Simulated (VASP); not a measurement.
Here is a VASP 6.6.1 calculation.

The input INCAR:

```
SYSTEM = MgO
PREC     = Accurate       ! precision mode
ENCUT    = 520            ! plane-wave cutoff, eV
EDIFF    = 1E-6           ! SCF threshold, eV
ISMEAR   = 0              ! smearing method
SIGMA    = 0.05           ! smearing width, eV
LREAL    = .FALSE.        ! projectors in reciprocal space
LASPH    = .TRUE.         ! aspherical terms in the spheres
NELM     = 120            ! most SCF steps
ALGO     = Normal         ! electronic algorithm
ISIF     = 2              ! what is computed and relaxed
LWAVE    = .FALSE.        ! write WAVECAR
LCHARG   = .FALSE.        ! write CHGCAR
LDIPOL   = .TRUE.       
IDIPOL   = 3            
DIPOL    = 0.5 0.5 0.365
GGA      = PE             ! functional
IVDW     = 12             ! dispersion correction
NBANDS   = 16             ! bands
GGA_COMPAT= .FALSE.      
NELMDL   = -8
```

KPOINTS

```
regular mesh
0
G
  9 9 1
  0 0 0
```

The input POSCAR:

```
MgO
1.0
    3.2945171183      0.0000000000      0.0000000000
   -1.6472585592      2.8531355176      0.0000000000
    0.0000000000      0.0000000000     17.5000000000
Mg O
2 2
Direct
    0.3333333333      0.6666666667      0.2571428571
    0.5555555556      0.4444444444      0.4725714286
    0.6666666667      0.3333333333      0.2571428571
    0.2222222222      0.7777777778      0.4725714286
```

Potentials or basis: VASP PAW PBE potentials, release 64 (Mg, O).

The run is started by

```console
$ cat potpaw_PBE.64/Mg/POTCAR potpaw_PBE.64/O/POTCAR > POTCAR
$ mpirun -np 1 vasp_std > vasp.out
```

Q: Estimate the band gap on the k mesh.

A: 2.99 eV (least direct gap 3.34 eV).

Q: What does it give for the dispersion energy per atom?

A: -0.112 eV.

Q: What does it give for the largest force?

A: 0.168 eV/Å.

Forces in eV/Å, atoms in the order of the input:
```
Mg  -0.036  0.021  0.163
Mg   0.036 -0.021 -0.163
O   -0.026  0.015  0.007
O    0.026 -0.015 -0.007
```

Caveat: the cell differs from its parent crystal (layers slid over each other).

The PBE+D3(BJ) single point behind this (4 atoms in its input) took 1.8 min of wall time on one MPI rank of Intel Xeon (Emerald Rapids). The host was shared with other jobs, which can slow a run.
